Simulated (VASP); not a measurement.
# HCl in VASP: further runs

The runs below take HCl through single point, with PBE+D3(BJ).

Everything below comes from runs of VASP 6.6.1. Logs are shortened: lines on timing, memory, paths and dates and some standing lists are left out, and cuts for length are marked.

## 1. The cell of the first run

The cell holds a disordered packing, 16 atoms: a = 7.417 Å, b = 7.417 Å, c = 7.417 Å, α = 90.00°, β = 90.00°, γ = 90.00°.

## 2. Single point, PBE+D3(BJ)

INCAR reads:

```
  ALGO = Normal
  EDIFF = 1E-6
  ENCUT = 400
  GGA = PE
  GGA_COMPAT = False
  ISIF = 2
  ISMEAR = -1
  IVDW = 12
  LASPH = True
  LCHARG = False
  LREAL = False
  LWAVE = False
  NBANDS = 46
  NELM = 120
  PREC = Accurate
  SIGMA = 0.05
```

KPOINTS reads:

```
k-points
0
Gamma
  1 1 1
```

POSCAR reads:

```
HCl
1.0
    7.4168600000      0.0000000000      0.0000000000
    0.0000000000      7.4168600000      0.0000000000
    0.0000000000      0.0000000000      7.4168600000
Cl H
8 8
Direct
    0.1781481651      0.3196770601      0.5117664349
    0.4717360177     -0.0452752243      0.8295559037
    1.0479906591      0.8217763312      0.6486437657
    0.8683728694      0.3885606577      0.9165064461
    0.6078313464      0.1762740567      0.2723659338
    0.3378923156      0.5957372797      0.1365132954
    0.0814495622      0.9932370302      0.1273449951
    0.5749063620      0.6107436301      0.5443408666
    0.1855637022      0.4433547350      0.3803900842
    0.4723697090      0.0605242650      0.9666489593
    0.8780535159      0.7854536826      0.6458258616
    0.9972414202      0.3615815857      0.8133900330
    0.4535342450      0.2188662048      0.3552851207
    0.2235717002      0.7225025145      0.1012827531
    0.0655937958      1.0241530783     -0.0496032014
    0.5728434944      0.4471568831      0.6157322641
```

Potentials or basis: VASP PAW PBE potentials, release 64 (Cl, H).

Command:

```sh
$ cat potpaw_PBE.64/Cl/POTCAR potpaw_PBE.64/H/POTCAR > POTCAR
$ mpirun -np 1 vasp_gam > vasp.out
```

OUTCAR:

```text
EDIFF = 1E-6
   ENCUT = 400
   GGA = PE
   ISIF = 2
   ISMEAR = -1
   IVDW = 12
   LASPH = True
   LREAL = False
   NELM = 120
   PREC = Accurate
 IVDW          = 12

 ion  position               nearest neighbor table
   1  0.178  0.320  0.512-   9 1.34
   2  0.472  0.955  0.830-  10 1.28
   3  0.048  0.822  0.649-  11 1.29
   4  0.868  0.389  0.917-  12 1.24
   5  0.608  0.176  0.272-  13 1.34
   6  0.338  0.596  0.137-  14 1.29
[... 8 lines left out ...]
  15  0.066  0.024  0.950-   7 1.34
  16  0.573  0.447  0.616-   8 1.32

  LATTYP: Found a simple cubic cell.
 ALAT       =     7.4168600000

  Lattice vectors:

 A1 = (   7.4168600000,   0.0000000000,   0.0000000000)
 A2 = (   0.0000000000,   7.4168600000,   0.0000000000)
 A3 = (   0.0000000000,   0.0000000000,   7.4168600000)

Analysis of symmetry for initial positions (statically):
=====================================================================
 Subroutine PRICEL returns:
 Original cell was already a primitive cell.

 Routine SETGRP: Setting up the symmetry group for a
 simple cubic supercell.

 Subroutine GETGRP returns: Found  1 space group operations
 (whereof  1 operations were pure point group operations)
 out of a pool of 48 trial point group operations.

The static configuration has the point symmetry C_1 .

Analysis of symmetry for dynamics (positions and initial velocities):
=====================================================================
 Subroutine PRICEL returns:
 Original cell was already a primitive cell.

 Routine SETGRP: Setting up the symmetry group for a
 simple cubic supercell.

 Subroutine GETGRP returns: Found  1 space group operations
 (whereof  1 operations were pure point group operations)
 out of a pool of 48 trial point group operations.

The dynamic configuration has the point symmetry C_1 .

 Subroutine INISYM returns: Found  1 space group operations
 (whereof  1 operations are pure point group operations),
 and found     1 'primitive' translations

----------------------------------------------------------------------------------------
[... 95 lines left out ...]
   ENCUT  =  400.0 eV  29.40 Ry    5.42 a.u.  12.10 12.10 12.10*2*pi/ulx,y,z
   NELM   =    120;   NELMIN=  2; NELMDL= -5     # of ELM steps
   EDIFF  = 0.1E-05   stopping-criterion for ELM
   LREAL  =      F    real-space projection
   EDIFFG = 0.1E-04   stopping-criterion for IOM
   NSW    =      0    number of steps for IOM
   IBRION =     -1    ionic relax: 0-MD 1-quasi-New 2-CG
   NFREE  =      0    steps in history (QN), initial steepest desc. (CG)
   ISIF   =      2    stress and relaxation
   ISYM   =      2    0-nonsym 1-usesym 2-fastsym
   POTIM  = 0.5000    time-step for ionic-motion
   TEBEG  =    0.0;   TEEND  =   0.0 temperature during run
   PSTRESS=    0.0 pullay stress
   NELECT =      64.0000    total number of electrons
   NUPDOWN=      -1.0000    fix difference up-down
   EMIN   =  10.00;   EMAX   =-10.00  energy-range for DOS
   EFERMI =   0.00;   METHOD = LEGACY
   ISMEAR =    -1;   SIGMA  =   0.05  broadening in eV -4-tet -1-fermi 0-gaus
   EFERMI_NEDOS =   21; number of points for ismear=-14 and -15
   IALGO  =     38    algorithm
   IMIX   =      4    mixing-type and parameters
     AMIX     =   0.40;   BMIX     =  1.00
     AMIX_MAG =   1.60;   BMIX_MAG =  1.00
  volume/ion in A,a.u.               =      25.50       172.08
  Fermi-wavevector in a.u.,A,eV,Ry     =   0.882907  1.668451 10.606068  0.779524
  Thomas-Fermi vector in A             =   2.003601
   LORBIT       =      0    0 simple, 1 ext, 2 COOP (PROOUT), +10 PAW based schemes
   GGA     = PE    functional components
   LHFCALC =     F    Hartree Fock is set to
   AEXX    =    0.0000 exact exchange contribution
   IVDW    =    12    specifies the selected vdW correction
   LEPSILON=     F    determine dielectric tensor
   LRPA    =     F    only Hartree local field effects (RPA)
 non-spin polarized calculation
  energy-cutoff  :      400.00
  volume of cell :      408.00
 maximum number of plane-waves:      3721
   NGX = 25   NGY = 25   NGZ = 25

 number of electron      64.0000000 magnetization

 Free energy of the ion-electron system (eV)
  ---------------------------------------------------
  ext. energy  EPLUGINS =         0.00000000
  ---------------------------------------------------
  free energy    TOTEN  =       -49.18557699 eV

  energy without entropy =      -49.18557699  energy(sigma->0) =      -49.18557699

 E-fermi :  -2.4118     XC(G=0):  -6.1172

 val. band max:       -3.6706843426   @ k =   0.0000   0.0000   0.0000
 cond. band min:       1.6512789941   @ k =   0.0000   0.0000   0.0000
 fundamental gap:      5.3219633366
 Fermi energy:        -2.4118221975

 k-point     1 :       0.0000    0.0000    0.0000
  band No.  band energies     occupation
      1     -17.6240      2.00000
      2     -17.4293      2.00000
      3     -17.4073      2.00000
      4     -17.3134      2.00000
      5     -17.2241      2.00000
      6     -17.1493      2.00000
[... 36 lines left out ...]
     43       5.4528      0.00000
     44       5.5704      0.00000
 [bands above 44 left out]

------------------------ aborting loop because EDIFF is reached ----------------------------------------

 Edisp (eV)   -0.98682

 E8    (eV) :    -0.2938

  FORCE on cell =-STRESS in cart. coord.  units (eV):
  Direction    XX          YY          ZZ          XY          YZ          ZX
  --------------------------------------------------------------------------------------
  -------------------------------------------------------------------------------------
  Total      -0.27872    -1.55590    -1.94703    -0.32266     1.45913    -0.28244
  in kB      -1.09449    -6.10988    -7.64581    -1.26706     5.72985    -1.10912
  external pressure =       -4.95 kB  Pullay stress =        0.00 kB

 VOLUME and BASIS-vectors are now :
 -----------------------------------------------------------------------------
  energy-cutoff  :      400.00
  volume of cell :      408.00
      direct lattice vectors                 reciprocal lattice vectors
     7.416860000  0.000000000  0.000000000     0.134827946  0.000000000  0.000000000
     0.000000000  7.416860000  0.000000000     0.000000000  0.134827946  0.000000000
     0.000000000  0.000000000  7.416860000     0.000000000  0.000000000  0.134827946

 POSITION                                       TOTAL-FORCE (eV/Angst)
 -----------------------------------------------------------------------------------
      1.32130      2.37100      3.79570         0.111332      0.442458     -0.742052
      3.49880      7.08106      6.15270         0.052528      0.005253     -0.242170
      0.35594      6.09500      4.81090         0.005089      0.028298      0.041952
      6.44060      2.88190      6.79760        -1.308171      0.263126      1.038249
      4.50820      1.30740      2.02010        -0.897988      0.183450      0.460819
      2.50610      4.41850      1.01250         0.083723     -0.397796      0.058033
[... 8 lines left out ...]
      0.48650      0.17914      7.04896         0.076599     -0.322578      1.118660
      4.24870      3.31650      4.56680         0.094079      0.913346     -0.291531
 -----------------------------------------------------------------------------------
    total drift:                                0.001095     -0.000902      0.002146

  FREE ENERGIE OF THE ION-ELECTRON SYSTEM (eV)
  ---------------------------------------------------
  free  energy   TOTEN  =       -50.1723959749 eV

  energy  without entropy=      -50.1723959748  energy(sigma->0) =      -50.17239597
```

Wall time 12 s (1 thread of Intel Xeon 8481C, shared host); peak memory 0.3 GiB.

What came out:

```yaml
Free_energy: -50.1724 eV
Pressure: -0.5 GPa
Largest_force: 1.691 eV/Å
Dispersion_energy_per_atom: -0.062 eV
```

Forces in eV/Å, atoms in the order of the input:
```
Cl   0.111  0.442 -0.742
Cl   0.053  0.005 -0.242
Cl   0.005  0.028  0.042
Cl  -1.308  0.263  1.038
Cl  -0.898  0.183  0.461
Cl   0.084 -0.398  0.058
Cl  -0.186  0.287 -1.077
Cl   0.120 -0.831  0.363
H    0.032 -0.488  0.612
H    0.077  0.156  0.263
H   -0.124 -0.087 -0.028
H    1.264 -0.146 -1.106
H    0.783 -0.267 -0.428
H   -0.183  0.260 -0.041
H    0.077 -0.323  1.119
H    0.094  0.913 -0.292
```

Caveat: the k points lie up to 0.85 Å⁻¹ apart, too coarse for converged energies, forces and pressures.

## 3. Single point, PBE+D3(BJ)

INCAR reads:

```
SYSTEM = HCl
PREC = Accurate ; ENCUT = 400
EDIFF = 1E-6 ; ISMEAR = -1
SIGMA = 0.05 ; LREAL = .False.
LASPH = .True. ; NELM = 120
ALGO = Normal ; ISIF = 2
LWAVE = .False. ; LCHARG = .False.
GGA = PE ; IVDW = 12
NBANDS = 46 ; GGA_COMPAT = .False.
```

KPOINTS reads:

```
regular mesh
0
Gamma
  1 1 1
  0 0 0
```

POSCAR reads:

```
HCl
1.0
    7.4168600000      0.0000000000      0.0000000000
    0.0000000000      7.4168600000      0.0000000000
    0.0000000000      0.0000000000      7.4168600000
Cl H
8 8
Direct
    0.1835817314      0.3243151414      0.5002521283
    0.4844637758     -0.0581378103      0.8564675617
    1.0806864360      0.8141720351      0.6635692193
    0.8621977495      0.3931852563      0.8989788131
    0.6098402828      0.1719056312      0.2892329099
    0.3254342134      0.6042853714      0.1039388636
    0.0791170387      0.9997492200      0.1535825134
    0.5789242348      0.6329632756      0.5393387498
    0.1677933789      0.4573498758      0.3744846202
    0.5121574359     -0.1093050159      1.0251642879
    0.9229242564      0.8869791259      0.6605355905
    0.9697634848      0.4352650583      0.7806403249
    0.4628373732      0.2666761945      0.2896643593
    0.1968353185      0.7295270505      0.0883932014
   -0.0273431075      1.0274563629      0.0185658082
    0.6309138908      0.5168494484      0.6588502412
```

Potentials or basis: VASP PAW PBE potentials, release 64 (Cl, H).

Command:

```sh
$ cat potpaw_PBE.64/Cl/POTCAR potpaw_PBE.64/H/POTCAR > POTCAR
$ mpirun -np 1 vasp_gam > vasp.out
```

It took 22 s on 1 thread of Intel Xeon 8481C, shared host; peak memory 0.3 GiB.

It converged, with:

* Free energy: -49.9567 eV
* Pressure: -0.3 GPa
* Largest force: 2.352 eV/Å
* Dispersion energy per atom: -0.062 eV

Forces on the atoms (eV/Å):
```
Cl  -0.211  1.142 -1.043
Cl   0.399  0.095  0.865
Cl  -0.125  0.021  0.008
Cl  -1.580 -0.598  1.622
Cl  -0.048  0.055 -0.013
Cl  -0.648  0.188  0.100
Cl  -0.200  0.008 -0.001
Cl   0.128 -0.160 -0.130
H    0.206 -1.105  1.052
H   -0.156  0.330 -0.874
H   -0.062 -0.091 -0.098
H    1.551  0.585 -1.668
H    0.122 -0.152  0.101
H    0.552 -0.423  0.078
H    0.074  0.039  0.014
H   -0.003  0.067 -0.012
```

Stress tensor (GPa, compression positive):
```
-0.02  0.57 -0.72
 0.57 -0.59  0.54
-0.72  0.54 -0.22
```

Levels at points of the mesh, in eV from the Fermi level:
```
           k point  band 30  band 31  band 32  band 33  band 34  band 35
(0.00, 0.00, 0.00)    -1.62    -1.55    -1.21     3.66     4.85     4.99
```

Caveat: the k points lie up to 0.85 Å⁻¹ apart, too coarse for converged energies, forces and pressures.
